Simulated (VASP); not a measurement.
# CoSi2 in VASP: a series of runs

CoSi2 is run at these levels: PBE; tasks: single point.

Everything below comes from runs of VASP 6.6.1. Logs are shortened: lines on timing, memory, paths and dates and some standing lists are left out, and cuts for length are marked.

## Step 1: The cell of the first run

Symmetry: I4/mmm, No. 139, tetragonal system. The conventional cell has a = 3.733 Å, b = 3.733 Å, c = 5.464 Å, α = 90.00°, β = 90.00°, γ = 90.00°. Co (site symmetry 4/mmm) has 8 Si at 2.31 Å within 3.1 Å. Si (site symmetry -4m2) has 4 Co at 2.31 Å and 6 Si at 2.64 to 2.73 Å within 3.1 Å.

## Step 2: Single point, PBE (biaxial strain in the a-b plane: -1.5 %, then relaxed in part)

INCAR

```
PREC = Accurate
ENCUT = 520
EDIFF = 1E-7
ISMEAR = 0
SIGMA = 0.1
LREAL = F
LASPH = T
NELM = 80
ALGO = Normal
ISIF = 2
LWAVE = F
LCHARG = F
GGA = PE
NBANDS = 26
```

KPOINTS

```
regular mesh
0
Gamma
  10 10 8
```

POSCAR

```
CoSi2
1.0
    2.6397399725      2.6397399725      0.0000000000
   -2.6397399725      2.6397399725      0.0000000000
    0.0000000000      0.0000000000      5.4638951423
Co Si
2 4
Direct
    0.0000000000      0.0000000000      0.0000000000
    0.5000000000      0.5000000000      0.5000000000
    0.0000000000      0.5000000000      0.7500000000
    0.5000000000      0.0000000000      0.7500000000
    0.5000000000      0.0000000000      0.2500000000
    0.0000000000      0.5000000000      0.2500000000
```

Potentials or basis: VASP PAW PBE potentials, release 64 (Co, Si).

Command:

```bash
$ cat potpaw_PBE.64/Co/POTCAR potpaw_PBE.64/Si/POTCAR > POTCAR
$ mpirun -np 1 vasp_std > vasp.out
```

OUTCAR:

```text
PREC = Accurate
   ENCUT = 520
   EDIFF = 1E-7
   ISMEAR = 0
   LREAL = F
   LASPH = T
   NELM = 80
   ISIF = 2
   GGA = PE

 ion  position               nearest neighbor table
   1  0.000  0.000  0.000-   3 2.31   4 2.31   5 2.31   6 2.31   3 2.31   6 2.31   4 2.31   5 2.31

   2  0.500  0.500  0.500-   3 2.31   4 2.31   5 2.31   6 2.31   4 2.31   5 2.31   3 2.31   6 2.31

   3  0.000  0.500  0.750-   1 2.31   2 2.31   1 2.31   2 2.31   4 2.64   4 2.64   4 2.64   4 2.64
                             6 2.73   6 2.73
   4  0.500  0.000  0.750-   1 2.31   2 2.31   2 2.31   1 2.31   3 2.64   3 2.64   3 2.64   3 2.64
                             5 2.73   5 2.73
   5  0.500  0.000  0.250-   1 2.31   2 2.31   2 2.31   1 2.31   6 2.64   6 2.64   6 2.64   6 2.64
                             4 2.73   4 2.73
   6  0.000  0.500  0.250-   1 2.31   2 2.31   1 2.31   2 2.31   5 2.64   5 2.64   5 2.64   5 2.64
                             3 2.73   3 2.73

  LATTYP: Found a simple tetragonal cell.
 ALAT       =     3.7331560702
 C/A-ratio  =     1.4636128358

  Lattice vectors:

 A1 = (   2.6397399725,   2.6397399725,   0.0000000000)
 A2 = (  -2.6397399725,   2.6397399725,   0.0000000000)
 A3 = (   0.0000000000,   0.0000000000,   5.4638951423)

Analysis of symmetry for initial positions (statically):
=====================================================================
 Subroutine PRICEL returns following result:

  LATTYP: Found a body centered tetragonal cell.
 ALAT       =     3.7331560702
 C/A-ratio  =     1.4636128358

  Lattice vectors:

 A1 = (   2.6397399725,   0.0000000000,  -2.7319475711)
 A2 = (  -2.6397399725,   0.0000000000,  -2.7319475712)
 A3 = (   0.0000000000,   2.6397399725,   2.7319475712)

   2 primitive cells build up your supercell.

 Routine SETGRP: Setting up the symmetry group for a
 simple tetragonal supercell.

 Subroutine GETGRP returns: Found 16 space group operations
 (whereof 16 operations were pure point group operations)
 out of a pool of 16 trial point group operations.

The static configuration has the point symmetry D_4h.

Analysis of symmetry for dynamics (positions and initial velocities):
=====================================================================
 Subroutine PRICEL returns following result:

  LATTYP: Found a body centered tetragonal cell.
 ALAT       =     3.7331560702
 C/A-ratio  =     1.4636128358

  Lattice vectors:

 A1 = (   2.6397399725,   0.0000000000,  -2.7319475711)
 A2 = (  -2.6397399725,   0.0000000000,  -2.7319475712)
 A3 = (   0.0000000000,   2.6397399725,   2.7319475712)

   2 primitive cells build up your supercell.

 Routine SETGRP: Setting up the symmetry group for a
 simple tetragonal supercell.

 Subroutine GETGRP returns: Found 16 space group operations
 (whereof 16 operations were pure point group operations)
 out of a pool of 16 trial point group operations.

The dynamic configuration has the point symmetry D_4h.

 Subroutine INISYM returns: Found 16 space group operations
 (whereof 16 operations are pure point group operations),
 and found     2 'primitive' translations

----------------------------------------------------------------------------------------

                                     Primitive cell

  volume of cell :      38.0737

  direct lattice vectors                    reciprocal lattice vectors
     2.639739972  0.000000000 -2.731947571     0.189412596  0.189412596 -0.183019618
    -2.639739972  0.000000000 -2.731947571    -0.189412596  0.189412596 -0.183019618
     0.000000000  2.639739972  2.731947571     0.000000000  0.378825191  0.000000000

  length of vectors
     3.798916247  3.798916247  3.798916247     0.324423247  0.324423247  0.378825191

  position of ions in fractional coordinates (direct lattice)
     0.000000000  0.000000000  0.000000000
     0.250000000  0.750000000  0.500000000
     0.750000000  0.250000000  0.500000000

  ion indices of the primitive-cell ions
   primitive index   ion index
                 1           1
                 2           3
                 3           4

----------------------------------------------------------------------------------------

 KPOINTS: regular mesh

Automatic generation of k-mesh.
 Grid dimensions read from file:
 generate k-points for:   10   10    8

 Generating k-lattice:

  Cartesian coordinates                     Fractional coordinates (reciprocal lattice)
     0.018941260  0.018941260  0.000000000     0.100000000  0.000000000  0.000000000
    -0.018941260  0.018941260  0.000000000     0.000000000  0.100000000  0.000000000
     0.000000000  0.000000000  0.022877452     0.000000000  0.000000000  0.125000000

  Length of vectors
     0.026786986  0.026786986  0.022877452

  Shift w.r.t. Gamma in fractional coordinates (k-lattice)
     0.000000000  0.000000000  0.000000000

 Subroutine IBZKPT returns following result:
 ===========================================

 Found    105 irreducible k-points:

 Following reciprocal coordinates:
            Coordinates               Weight
  0.000000  0.000000  0.000000      1.000000
  0.100000  0.000000  0.000000      4.000000
  0.200000  0.000000  0.000000      4.000000
  0.300000  0.000000  0.000000      4.000000
  0.400000  0.000000  0.000000      4.000000
  0.500000  0.000000  0.000000      2.000000
[... 16 lines left out ...]
  0.100000  0.000000  0.125000      8.000000
  0.200000  0.000000  0.125000      8.000000
 [... further k-points ...]
   k-points           NKPTS =    105   k-points in BZ     NKDIM =    105   number of bands    NBANDS=     26
   number of dos      NEDOS =    301   number of ions     NIONS =      6
   total plane-waves  NPLWV =  32928
   dimension x,y,z NGX =    28 NGY =   28 NGZ =   42
   dimension x,y,z NGXF=    56 NGYF=   56 NGZF=   84
   ions per type =               2   4
   NGX,Y,Z   is equivalent  to a cutoff of  12.47, 12.47, 12.78 a.u.
   NGXF,Y,Z  is equivalent  to a cutoff of  24.94, 24.94, 25.56 a.u.
 SYSTEM =  unknown system
   PREC   = accura    normal or accurate (medium, high low for compatibility)
   ISTART =      0    job   : 0-new  1-cont  2-samecut
   ICHARG =      2    charge: 1-file 2-atom 10-const
   ISPIN  =      1    spin polarized calculation?
   LNONCOLLINEAR =      F non collinear calculations
   LSORBIT =      F    spin-orbit coupling
   LASPH  =      T    aspherical Exc in radial PAW
   ENCUT  =  520.0 eV  38.22 Ry    6.18 a.u.   6.94  6.94 10.16*2*pi/ulx,y,z
   NELM   =     80;   NELMIN=  2; NELMDL= -5     # of ELM steps
   EDIFF  = 0.1E-06   stopping-criterion for ELM
   LREAL  =      F    real-space projection
   EDIFFG = 0.1E-05   stopping-criterion for IOM
   NSW    =      0    number of steps for IOM
   IBRION =     -1    ionic relax: 0-MD 1-quasi-New 2-CG
   NFREE  =      0    steps in history (QN), initial steepest desc. (CG)
   ISIF   =      2    stress and relaxation
   ISYM   =      2    0-nonsym 1-usesym 2-fastsym
   POTIM  = 0.5000    time-step for ionic-motion
   TEBEG  =    0.0;   TEEND  =   0.0 temperature during run
   PSTRESS=    0.0 pullay stress
   NELECT =      34.0000    total number of electrons
   NUPDOWN=      -1.0000    fix difference up-down
   EMIN   =  10.00;   EMAX   =-10.00  energy-range for DOS
   EFERMI =   0.00;   METHOD = LEGACY
   ISMEAR =     0;   SIGMA  =   0.10  broadening in eV -4-tet -1-fermi 0-gaus
   EFERMI_NEDOS =   21; number of points for ismear=-14 and -15
   IALGO  =     38    algorithm
   IMIX   =      4    mixing-type and parameters
     AMIX     =   0.40;   BMIX     =  1.00
     AMIX_MAG =   1.60;   BMIX_MAG =  1.00
  volume/ion in A,a.u.               =      12.69        85.64
  Fermi-wavevector in a.u.,A,eV,Ry     =   1.251266  2.364550 21.302182  1.565666
  Thomas-Fermi vector in A             =   2.385221
   LORBIT       =      0    0 simple, 1 ext, 2 COOP (PROOUT), +10 PAW based schemes
   GGA     = PE    functional components
   LHFCALC =     F    Hartree Fock is set to
   AEXX    =    0.0000 exact exchange contribution
   IVDW    =     0    specifies the selected vdW correction
   LEPSILON=     F    determine dielectric tensor
   LRPA    =     F    only Hartree local field effects (RPA)
 non-spin polarized calculation
 Gauss-broadening in eV      SIGMA  =   0.10
  energy-cutoff  :      520.00
  volume of cell :       76.15
 maximum number of plane-waves:      2086
 NGX is ok and might be reduce to    28
   NGX = 13   NGY = 13   NGZ = 21

 number of electron      33.9999996 magnetization

 Free energy of the ion-electron system (eV)
  ---------------------------------------------------
  ext. energy  EPLUGINS =         0.00000000
  ---------------------------------------------------
  free energy    TOTEN  =       -38.57832656 eV

  energy without entropy =      -38.56989627  energy(sigma->0) =      -38.57411141

 E-fermi :  10.2064     XC(G=0): -11.7873

 val. band max:       10.1337849413   @ k =   0.2000   0.1000   0.3750
 cond. band min:      10.2120947685   @ k =   0.3000   0.0000   0.5000
 fundamental gap:      0.0783098272
 Fermi energy:        10.2064087882

 k-point     1 :       0.0000    0.0000    0.0000
  band No.  band energies     occupation
      1      -2.9864      2.00000
      2       0.7836      2.00000
      3       2.9585      2.00000
      4       4.0384      2.00000
      5       6.0450      2.00000
      6       6.0450      2.00000
[... 18 lines left out ...]
     25      15.1565      0.00000
     26      16.3240      0.00000

 k-point     2 :       0.1000    0.0000    0.0000
  band No.  band energies     occupation
      1      -2.8818      2.00000
      2       0.8659      2.00000
      3       3.0569      2.00000
      4       3.7243      2.00000
      5       5.7973      2.00000
      6       6.1000      2.00000
[... 18 lines left out ...]
     25      15.3487      0.00000
     26      15.7046      0.00000

 k-point     3 :       0.2000    0.0000    0.0000
  band No.  band energies     occupation
      1      -2.5698      2.00000
      2       1.1113      2.00000
      3       2.8253      2.00000
      4       3.3818      2.00000
      5       5.1709      2.00000
      6       6.1827      2.00000
[... 18 lines left out ...]
     25      15.5510      0.00000
     26      16.0393      0.00000

 k-point     4 :       0.3000    0.0000    0.0000
  band No.  band energies     occupation
      1      -2.0555      2.00000
      2       1.5144      2.00000
      3       1.7064      2.00000
      4       3.8506      2.00000
      5       4.3670      2.00000
      6       6.0357      2.00000
[... 18 lines left out ...]
     25      16.1329      0.00000
     26      16.3142      0.00000

 k-point     5 :       0.4000    0.0000    0.0000
  band No.  band energies     occupation
      1      -1.3485      2.00000
      2       0.5709      2.00000
      3       2.0654      2.00000
      4       3.5307      2.00000
      5       4.4587      2.00000
      6       5.6770      2.00000
[... 18 lines left out ...]
     25      16.5704      0.00000
     26      16.8945      0.00000

 k-point     6 :       0.5000    0.0000    0.0000
  band No.  band energies     occupation
      1      -0.4642      2.00000
      2      -0.4642      2.00000
      3       2.7471      2.00000
      4       2.7471      2.00000
      5       5.1120      2.00000
      6       5.1120      2.00000
[... 427 lines left out ...]
 k-point    21 :       0.5000    0.5000    0.0000
  band No.  band energies     occupation
      1       1.2958      2.00000
      2       1.2958      2.00000
      3       2.9686      2.00000
      4       2.9686      2.00000
      5       3.6158      2.00000
      6       3.6158      2.00000
[... 18 lines left out ...]
     25      19.3317      0.00000
     26      19.3317      0.00000

 k-point    22 :       0.0000    0.0000    0.1250
  band No.  band energies     occupation
      1      -2.9108      2.00000
      2       0.3586      2.00000
      3       3.4796      2.00000
      4       4.0962      2.00000
      5       6.0532      2.00000
      6       6.0532      2.00000
[... 18 lines left out ...]
     25      14.8555      0.00000
     26      16.4080      0.00000

 k-point    23 :       0.1000    0.0000    0.1250
  band No.  band energies     occupation
      1      -2.8065      2.00000
      2       0.4463      2.00000
      3       3.5698      2.00000
      4       3.7814      2.00000
      5       5.6699      2.00000
      6       6.1065      2.00000
[... 18 lines left out ...]
     25      15.6843      0.00000
     26      15.7946      0.00000

 k-point    24 :       0.2000    0.0000    0.1250
  band No.  band energies     occupation
      1      -2.4953      2.00000
      2       0.7060      2.00000
      3       2.9038      2.00000
      4       3.8536      2.00000
      5       4.9926      2.00000
      6       6.2605      2.00000
[... 18 lines left out ...]
     25      15.6565      0.00000
     26      16.2149      0.00000

 [... further k-points ...]

------------------------ aborting loop because EDIFF is reached ----------------------------------------

  FORCE on cell =-STRESS in cart. coord.  units (eV):
  Direction    XX          YY          ZZ          XY          YZ          ZX
  --------------------------------------------------------------------------------------
  -------------------------------------------------------------------------------------
  Total        1.4092496      1.4092496     -0.0742583      0.0000000      0.0000000      0.0000000
  in kB       29.6513071     29.6513071     -1.5624319      0.0000000      0.0000000      0.0000000
  external PRESSURE =      19.2467274 kB  Pullay stress =       0.0000000 kB

 VOLUME and BASIS-vectors are now :
 -----------------------------------------------------------------------------
  energy-cutoff  :      520.00
  volume of cell :       76.15
      direct lattice vectors                 reciprocal lattice vectors
     2.639739973  2.639739973  0.000000000     0.189412596  0.189412596  0.000000000
    -2.639739973  2.639739973  0.000000000    -0.189412596  0.189412596  0.000000000
     0.000000000  0.000000000  5.463895142     0.000000000  0.000000000  0.183019618

 POSITION                                       TOTAL-FORCE (eV/Angst)
 -----------------------------------------------------------------------------------
      0.00000      0.00000      0.00000        -0.000000      0.000000     -0.000000
      0.00000      2.63974      2.73195         0.000000     -0.000000      0.000000
     -1.31987      1.31987      4.09792        -0.000000     -0.000000     -0.000000
      1.31987      1.31987      4.09792        -0.000000     -0.000000      0.000000
      1.31987      1.31987      1.36597         0.000000      0.000000     -0.000000
     -1.31987      1.31987      1.36597         0.000000     -0.000000      0.000000
 -----------------------------------------------------------------------------------
    total drift:                               -0.000000      0.000000      0.000000

  FREE ENERGIE OF THE ION-ELECTRON SYSTEM (eV)
  ---------------------------------------------------
  free  energy   TOTEN  =       -38.5783265643 eV

  energy  without entropy=      -38.5698962654  energy(sigma->0) =      -38.57411141
```

Run time: 2.2 min. Hardware: 1 thread of Intel Xeon 6975P-C (Granite Rapids), shared host; peak memory 0.29 GiB.

What came out:

| Item | Value |
| --- | --- |
| Free energy | -38.5783 eV |
| Pressure | 1.9 GPa |
| Band gap on the k mesh | zero (bands 17 and 18 overlap by 3.25 eV) |

Levels at points of the mesh, in eV from the Fermi level:
```
           k point  band 15  band 16  band 17  band 18  band 19  band 20
(0.00, 0.00, 0.00)    -1.32     0.86     1.77     3.04     3.19     3.30
(0.50, 0.00, 0.00)    -1.20    -1.20     0.39     0.39     2.72     2.72
(0.50, 0.50, 0.00)    -1.86    -1.86    -1.35    -1.35     1.53     1.53
(0.00, 0.00, 0.50)    -0.28    -0.28    -0.28    -0.28     1.56     1.56
(0.50, 0.00, 0.50)    -0.61    -0.61    -0.35    -0.35     2.76     2.76
(0.50, 0.50, 0.50)    -1.41    -1.41    -0.75    -0.75     3.51     3.51
```

Caveat: the cell differs from its parent crystal (biaxial strain in the a-b plane: -1.5 %, then relaxed in part); the run has no spin polarisation. Spin polarisation is off, so any magnetic state and its effect on volume and gap are missing.

(Continued in part 2 of 2.)
